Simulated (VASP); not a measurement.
**WS2: single point with PBE+D3(BJ)**

Slab: WS2, a slab with vacuum.

```xyz
6
Lattice="3.1596 0.0000 0.0000 -1.5798 2.7363 0.0000 0.0000 0.0000 23.8038" Properties=species:S:1:pos:R:3 pbc="T T T"
W     0.0000    0.0000    6.0759
W     3.1596   -1.8242   12.6878
S     0.0000    1.8242    7.6519
S     0.0000    1.8242    4.5000
S     3.1596    0.0000   14.2638
S     3.1596    0.0000   11.1119
```

```
Program                : VASP 6.6.1
Task                   : single point
Functional             : PBE
Dispersion             : D3(BJ)
Potentials or basis    : VASP PAW PBE potentials, release 64 (W_sv, S)
Cutoff                 : 400 eV
k mesh                 : 9 × 9 × 1
Occupations            : gaussian, width 0.05 eV
Spin                   : no spin polarisation
Dipole correction      : yes
Further INCAR settings : ALGO = Normal; EDIFF = 1e-06; NBANDS = 35; NELMDL = -8
```

| Quantity | Value |
| --- | --- |
| Largest force | 0.073 eV/Å |
| Band gap on the k mesh | 1.75 eV, indirect (least direct gap 1.90 eV) |
| Dispersion energy per atom | -0.352 eV |

Forces in eV/Å, atoms in the order of the input:
```
W    0.000  0.000  0.047
W    0.000  0.000 -0.052
S    0.000  0.000  0.073
S    0.000  0.000  0.003
S    0.000  0.000 -0.002
S    0.000  0.000 -0.070
```

Levels at points of the mesh, in eV from the valence-band top:
```
           k point  band 23  band 24  band 25  band 26  band 27  band 28  band 29  band 30
(0.00, 0.00, 0.00)    -1.72    -1.72    -0.46     0.00     2.76     2.76     2.79     2.79
```

Wall time 56 s on 1 thread of Intel(R) Xeon(R) Platinum 8559C (Emerald Rapids) (shared host), peak memory 0.3 GiB.

Caveat: spin-orbit coupling is left out, which moves the levels of the heavy elements.
